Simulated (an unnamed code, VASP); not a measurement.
## One calculation of HfC, two programs

```
CELL_PARAMETERS angstrom
0.00000 2.28749 2.40187
2.28749 0.00000 2.40187
2.28749 2.28749 0.00000
ATOMIC_POSITIONS crystal
Hf 0.50000 0.50000 0.50000
C 0.00000 0.00000 0.00000
```

Alike in both runs: task single point; functional PBE; k mesh 20 × 20 × 20; occupations gaussian, width 0.15 eV; no spin polarisation.

|  | VASP | unnamed code |
| --- | --- | --- |
| version | VASP 6.6.1 | unnamed code |
| potentials or method | VASP PAW PBE potentials, release 64 (Hf_pv, C) | scalar-relativistic, plane waves, PAW |
| plane-wave cutoff (eV) | 520 | 420 |
| valence electrons in the cell | 14 | 30 |

```tsv
	VASP	unnamed code	unnamed code less VASP
gap on the k mesh at the Fermi level (eV)	none	none	-
pressure (GPa)	0.7	1.3	+0.62
traceless stress, the component that is largest in VASP (GPa)	-12.28	-12.15	+0.129
```

A gap of «none» marks a metal or a gap that the smearing closes. VASP's potentials hold 14 valence electrons a cell and the unnamed code's 30, so a difference there can come from the potentials and not from the codes.

Spin-orbit coupling is off throughout.

Run times:

|  | VASP | unnamed code |
| --- | --- | --- |
| wall time | not given | 17 s |
| run on | 1 core | 1 thread |
| processor | Intel Xeon Platinum 8488C (Sapphire Rapids) | Arm Neoverse V1 |
| launch command | `mpirun -np 1 vasp_std > vasp.out` | `dft run input.yaml --threads 1 --pin off --max-ram 2560MiB --backend cpu --events-out ev --progress --plain --runs-dir out` |

Each run was timed once on a shared host, so it is rough. A run may also have computed things that aren't shown. The unnamed code was a development build. These times show the scale of the cost.
